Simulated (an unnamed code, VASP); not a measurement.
## One calculation of Br, two programs

```
Br
1.0
     2.61717    0.00000    0.00000
     0.00000    3.40224    0.00000
     0.17753    0.00000    8.87666
Br
2
Direct
  0.00000 0.00000 0.00000
  0.50000 0.50000 0.50000
```

Change from the starting cell: shear of c along a, cell held, atoms relaxed: +2.0 %.

Alike in both runs: task single point; functional PBE; k mesh 16 × 12 × 6; occupations gaussian, width 0.1 eV; no spin polarisation.

|  | VASP | unnamed code |
| --- | --- | --- |
| version | VASP 6.6.1 | unnamed code |
| potentials or method | VASP PAW PBE potentials, release 64 (Br) | scalar-relativistic, plane waves, PAW |
| plane-wave cutoff (eV) | 520 | 420 |
| valence electrons in the cell | 14 | 14 |

VASP gave:

| Item | Value |
| --- | --- |
| gap on the k mesh at the Fermi level (eV) | none |
| pressure (GPa) | -0.1 |
| traceless stress, the component that is largest in VASP (GPa) | -0.69 |

Problem. Which values does the unnamed code return?

Solution. gap on the k mesh at the Fermi level (eV): none; pressure (GPa): -0.1; traceless stress, the component that is largest in VASP (GPa): -0.70.

A gap of «none» marks a metal or a gap that the smearing closes. With one functional, cell and mesh, what is left measures potentials, basis and numerics.

Cost of the runs:

|  | VASP | unnamed code |
| --- | --- | --- |
| wall time | not given | 8.2 s |
| run on | 1 core | 1 thread |
| processor | Intel Xeon Platinum 8559C (Emerald Rapids) | not recorded |
| launch command | `mpirun -np 1 vasp_std > vasp.out` | `dft run input.yaml --threads 1 --pin off --max-ram 1331MiB --backend cpu --events-out ev --progress --plain --runs-dir out` |

Each run was timed once on a host shared with other jobs, which can slow it. A run may also have computed things that aren't shown. The unnamed code was a development build.
